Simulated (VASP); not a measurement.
# In2TeBr4 (P-6) in VASP: single point with PBE

Aim: the single point of In2TeBr4 with PBE.

Everything below comes from runs of VASP 6.6.1. Logs are shortened: lines on timing, memory, paths and dates and some standing lists are left out, and cuts for length are marked.

### Step 1. The cell of the first run

The structure is hexagonal, space group P-6 (No. 174). The conventional cell has a = 6.691 Å, b = 6.691 Å, c = 9.721 Å, α = 90.00°, β = 90.00°, γ = 120.00°. Within 4.3 Å of In (site symmetry 3) lie 1 Te at 3.17 Å and 1 In at 3.38 Å and 6 Br at 4.13 to 4.22 Å. Te (site symmetry -6) has 3 Br at 2.64 Å and 2 In at 3.17 Å within 3.5 Å. Within 3.6 Å of Br (site symmetry m) lie 1 Te at 2.64 Å and 4 Br at 3.56 to 3.57 Å. Within 5.5 Å of Br (site symmetry -6) lie 6 In at 4.22 Å and 6 Br at 5.28 Å.

The cell was generated, and may not be a known phase.

### Step 2. Single point, PBE

Input file INCAR:

```
SYSTEM = In2TeBr4
PREC = Accurate
ENCUT = 500
EDIFF = 1E-6
ISMEAR = 0
SIGMA = 0.15
LREAL = .False.
LASPH = .True.
NELM = 120
ALGO = Normal
ISIF = 2
LWAVE = .False.
LCHARG = .False.
GGA = PE
NBANDS = 39
GGA_COMPAT = .False.
```

Input file KPOINTS:

```
regular mesh
0
Gamma
  3 3 2
  0 0 0
```

Input file POSCAR:

```
In2TeBr4
1.0
    6.6912956558      0.0000000000      0.0000000000
   -3.3456478279      5.7948320222      0.0000000000
    0.0000000000      0.0000000000      9.7214719637
In Te Br
2 1 4
Direct
    0.6666666667      0.3333333333      0.3263956276
    0.6666666667      0.3333333333      0.6736043724
    0.6666666667      0.3333333333      0.0000000000
    1.0609275678      0.3327689226      0.0000000000
    0.6672310774      0.7281586452      0.0000000000
    0.2718413548     -0.0609275678      0.0000000000
    0.3333333333      0.6666666667      0.5000000000
```

Potentials or basis: VASP PAW PBE potentials, release 64 (In_d, Te, Br).

On the command line:

```bash
$ cat potpaw_PBE.64/In_d/POTCAR potpaw_PBE.64/Te/POTCAR potpaw_PBE.64/Br/POTCAR > POTCAR
$ mpirun -np 1 vasp_std > vasp.out
```

OUTCAR:

```text
SYSTEM = In2TeBr4
   PREC = Accurate
   ENCUT = 500
   EDIFF = 1E-6
   ISMEAR = 0
   LREAL = .False.
   LASPH = .True.
   NELM = 120
   ISIF = 2
   GGA = PE

 ion  position               nearest neighbor table
   1  0.667  0.333  0.326-   3 3.17   2 3.38
   2  0.667  0.333  0.674-   3 3.17   1 3.38
   3  0.667  0.333  0.000-   4 2.64   6 2.64   5 2.64   2 3.17   1 3.17
   4  0.061  0.333  0.000-   3 2.64
   5  0.667  0.728  0.000-   3 2.64
   6  0.272  0.939  0.000-   3 2.64
   7  0.333  0.667  0.500-

  LATTYP: Found a hexagonal cell.
 ALAT       =     6.6912956558
 C/A-ratio  =     1.4528534478

  Lattice vectors:

 A1 = (   6.6912956558,   0.0000000000,   0.0000000000)
 A2 = (  -3.3456478279,   5.7948320222,   0.0000000000)
 A3 = (   0.0000000000,   0.0000000000,   9.7214719637)

Analysis of symmetry for initial positions (statically):
=====================================================================
 Subroutine PRICEL returns:
 Original cell was already a primitive cell.

 Routine SETGRP: Setting up the symmetry group for a
 hexagonal supercell.

 Subroutine GETGRP returns: Found  6 space group operations
 (whereof  6 operations were pure point group operations)
 out of a pool of 24 trial point group operations.

The static configuration has the point symmetry C_3h.

Analysis of symmetry for dynamics (positions and initial velocities):
=====================================================================
 Subroutine PRICEL returns:
 Original cell was already a primitive cell.

 Routine SETGRP: Setting up the symmetry group for a
 hexagonal supercell.

 Subroutine GETGRP returns: Found  6 space group operations
 (whereof  6 operations were pure point group operations)
 out of a pool of 24 trial point group operations.

The dynamic configuration has the point symmetry C_3h.

 Subroutine INISYM returns: Found  6 space group operations
 (whereof  6 operations are pure point group operations),
 and found     1 'primitive' translations

----------------------------------------------------------------------------------------

                                     Primitive cell

  volume of cell :     376.9494

[... 78 lines left out ...]
   NELM   =    120;   NELMIN=  2; NELMDL= -5     # of ELM steps
   EDIFF  = 0.1E-05   stopping-criterion for ELM
   LREAL  =      F    real-space projection
   EDIFFG = 0.1E-04   stopping-criterion for IOM
   NSW    =      0    number of steps for IOM
   IBRION =     -1    ionic relax: 0-MD 1-quasi-New 2-CG
   NFREE  =      0    steps in history (QN), initial steepest desc. (CG)
   ISIF   =      2    stress and relaxation
   ISYM   =      2    0-nonsym 1-usesym 2-fastsym
   POTIM  = 0.5000    time-step for ionic-motion
   TEBEG  =    0.0;   TEEND  =   0.0 temperature during run
   PSTRESS=    0.0 pullay stress
   NELECT =      60.0000    total number of electrons
   NUPDOWN=      -1.0000    fix difference up-down
   EMIN   =  10.00;   EMAX   =-10.00  energy-range for DOS
   EFERMI =   0.00;   METHOD = LEGACY
   ISMEAR =     0;   SIGMA  =   0.15  broadening in eV -4-tet -1-fermi 0-gaus
   EFERMI_NEDOS =   21; number of points for ismear=-14 and -15
   IALGO  =     38    algorithm
   IMIX   =      4    mixing-type and parameters
     AMIX     =   0.40;   BMIX     =  1.00
     AMIX_MAG =   1.60;   BMIX_MAG =  1.00
  volume/ion in A,a.u.               =      53.85       363.40
  Fermi-wavevector in a.u.,A,eV,Ry     =   0.887219  1.676601 10.709931  0.787158
  Thomas-Fermi vector in A             =   2.008488
   LORBIT       =      0    0 simple, 1 ext, 2 COOP (PROOUT), +10 PAW based schemes
   GGA     = PE    functional components
   LHFCALC =     F    Hartree Fock is set to
   AEXX    =    0.0000 exact exchange contribution
   IVDW    =     0    specifies the selected vdW correction
   LEPSILON=     F    determine dielectric tensor
   LRPA    =     F    only Hartree local field effects (RPA)
 non-spin polarized calculation
 Gauss-broadening in eV      SIGMA  =   0.15
  energy-cutoff  :      500.00
  volume of cell :      376.95
 maximum number of plane-waves:      9587
 NGX is ok and might be reduce to    50

 number of electron      60.0000000 magnetization

 Free energy of the ion-electron system (eV)
  ---------------------------------------------------
  ext. energy  EPLUGINS =         0.00000000
  ---------------------------------------------------
  free energy    TOTEN  =       -15.87910181 eV

  energy without entropy =      -15.87910181  energy(sigma->0) =      -15.87910181

 E-fermi :   0.0628     XC(G=0):  -6.1941

 val. band max:       -0.5917377252   @ k =   0.0000   0.0000   0.0000
 cond. band min:       0.8073381985   @ k =   0.0000   0.0000   0.0000
 fundamental gap:      1.3990759237
 Fermi energy:         0.0628493654

 k-point     1 :       0.0000    0.0000    0.0000
  band No.  band energies     occupation
      1     -15.4817      2.00000
      2     -15.1098      2.00000
      3     -15.1031      2.00000
      4     -15.1031      2.00000
      5     -15.0977      2.00000
      6     -15.0977      2.00000
[... 241 lines left out ...]
     38       4.0834      0.00000
     39       5.3166      0.00000

------------------------ aborting loop because EDIFF is reached ----------------------------------------

  FORCE on cell =-STRESS in cart. coord.  units (eV):
  Direction    XX          YY          ZZ          XY          YZ          ZX
  --------------------------------------------------------------------------------------
  -------------------------------------------------------------------------------------
  Total       -0.0107884     -0.0107884      1.4375815      0.0000001      0.0000000     -0.0000000
  in kB       -0.0458546     -0.0458546      6.1102637      0.0000002      0.0000000     -0.0000000
  external PRESSURE =       2.0061848 kB  Pullay stress =       0.0000000 kB

 VOLUME and BASIS-vectors are now :
 -----------------------------------------------------------------------------
  energy-cutoff  :      500.00
  volume of cell :      376.95
      direct lattice vectors                 reciprocal lattice vectors
     6.691295656  0.000000000  0.000000000     0.149447887  0.086283778  0.000000000
    -3.345647828  5.794832022  0.000000000     0.000000000  0.172567556  0.000000000
     0.000000000  0.000000000  9.721471964     0.000000000  0.000000000  0.102865081

 POSITION                                       TOTAL-FORCE (eV/Angst)
 -----------------------------------------------------------------------------------
      3.34565      1.93161      3.17305         0.000000     -0.000000     -0.004174
      3.34565      1.93161      6.54843         0.000000     -0.000000      0.004174
      3.34565      1.93161      0.00000         0.000000     -0.000000     -0.000000
     -0.70564      1.92834      0.00000        -0.064612     -0.003797     -0.000000
      2.02848      4.21956      0.00000         0.035595     -0.054057     -0.000000
     -1.32283      5.44177      0.00000         0.029018      0.057855     -0.000000
     -0.00000      3.86322      4.86074         0.000000     -0.000000     -0.000000
 -----------------------------------------------------------------------------------
    total drift:                                0.000000     -0.000001      0.000000

  FREE ENERGIE OF THE ION-ELECTRON SYSTEM (eV)
  ---------------------------------------------------
  free  energy   TOTEN  =       -15.8791018146 eV

  energy  without entropy=      -15.8791018146  energy(sigma->0) =      -15.87910181
```

It took 1.7 min on 1 thread of Intel Xeon 8481C, shared host; peak memory 0.43 GiB.

Results:

- Free energy: -15.8791 eV
- Pressure: 0.2 GPa
- Largest force: 0.065 eV/Å
- Band gap on the k mesh: 1.40 eV

Forces in eV/Å, atoms in the order of the input:
```
In   0.000  0.000 -0.004
In   0.000  0.000  0.004
Te   0.000  0.000  0.000
Br  -0.065 -0.004  0.000
Br   0.036 -0.054  0.000
Br   0.029  0.058  0.000
Br   0.000  0.000  0.000
```

Stress tensor (GPa, compression positive):
```
0.00 0.00 0.00
0.00 0.00 0.00
0.00 0.00 0.61
```

Levels at points of the mesh, in eV from the valence-band top:
```tsv
k point	band 28	band 29	band 30	band 31	band 32	band 33
(0.00, 0.00, 0.00)	-0.73	-0.70	0.00	1.40	2.03	2.03
(0.00, 0.00, 0.50)	-0.72	-0.72	-0.41	2.18	2.18	2.24
```

Caveat: spin-orbit coupling is left out, which moves the levels of the heavy elements. A k mesh can miss the band edges.
